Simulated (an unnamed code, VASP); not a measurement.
# Sr2Y: VASP beside the unnamed code

The input INCAR:

```
SYSTEM = Sr2Y
PREC = Accurate ; ENCUT = 600
EDIFF = 1E-6 ; ISMEAR = 0
SIGMA = 0.1 ; LREAL = .FALSE.
LASPH = .TRUE. ; NELM = 80
ALGO = Fast ; ISIF = 3
LWAVE = .FALSE. ; LCHARG = .FALSE.
GGA = PE ; IBRION = 2
NSW = 90 ; EDIFFG = -0.04
```

KPOINTS

```
regular mesh
0
G
  6 6 4
  0 0 0
```

Contents of POSCAR:

```
Sr2Y
1.0
    4.5166517375      0.0000000000      0.0000000000
   -2.2583258688      3.9115351448      0.0000000000
    0.0000000000      0.0000000000      4.8767834375
Sr Y
2 1
Direct
    0.3333333333      0.6666666667      0.5000000000
    0.6666666667      0.3333333333      0.5000000000
    0.0000000000      0.0000000000      0.0000000000
```

Input for the unnamed code:

```yaml
crystal:
  lattice:
    - [4.5166517375, 0.0, 0.0]
    - [-2.2583258688, 3.9115351448, 0.0]
    - [0.0, 0.0, 4.8767834375]
  atoms:
    - { symbol: Sr, position: [0.3333333333, 0.6666666667, 0.5] }
    - { symbol: Sr, position: [0.6666666667, 0.3333333333, 0.5] }
    - { symbol: "Y", position: [0.0, 0.0, 0.0] }
basis:
  ecutwfc: 420
kpoints:
  mp_grid: { grid: [6, 6, 4] }
hamiltonian:
  xc: pbe
scf:
  occupations: { method: gaussian, width: 0.1 }
  lower_state_search: "off"
output:
  forces: true
  stress: true
  eigenvalues: true
relax:
  adjacent_minimum: "off"
  f_tol: 0.04
  max_steps: 70
  cell: { stress_tol: 0.4 }
```

Alike in both runs: task relaxation of cell and atoms; functional PBE; k mesh 6 × 6 × 4; occupations gaussian, width 0.1 eV; no spin polarisation.

|  | VASP | unnamed code |
| --- | --- | --- |
| version | VASP 6.6.1 | unnamed code |
| potentials or method | VASP PAW PBE potentials, release 64 (Sr_sv, Y_sv), cutoff 600 eV | scalar-relativistic, plane waves, PAW |
| valence electrons in the cell | 31 | 31 |

|  | VASP | unnamed code | unnamed code less VASP |
| --- | --- | --- | --- |
| gap on the k mesh at the Fermi level, each at its own relaxed structure (eV) | none | none | - |
| relaxed volume (Å³/atom) | 43.42 | 43.39 | -0.036 |
| relaxed length of the cell vector where the two differ most in proportion (Å) | 3.716 | 3.746 | +0.0295 |

A gap of «none» marks a metal or a gap that the smearing closes.

Noted on VASP's run: the volume moved by over 15 %.

Time and hardware:

|  | VASP | unnamed code |
| --- | --- | --- |
| wall time | not given | 39 s |
| run on | 1 core | 1 thread |
| processor | Intel Xeon 6975P-C (Granite Rapids) | Arm Neoverse V1 |
| launch command | `mpirun -np 1 vasp_std > vasp.out` | `dft run input.yaml --threads 1 --pin off --max-ram 2560MiB --backend cpu --events-out ev --progress --plain --runs-dir out` |

Each time is that of a single run on a host shared with other jobs, which can slow it. The unnamed code's time covers its whole relaxation, of 13 steps. The unnamed code was a development build. These times show the scale of the cost.
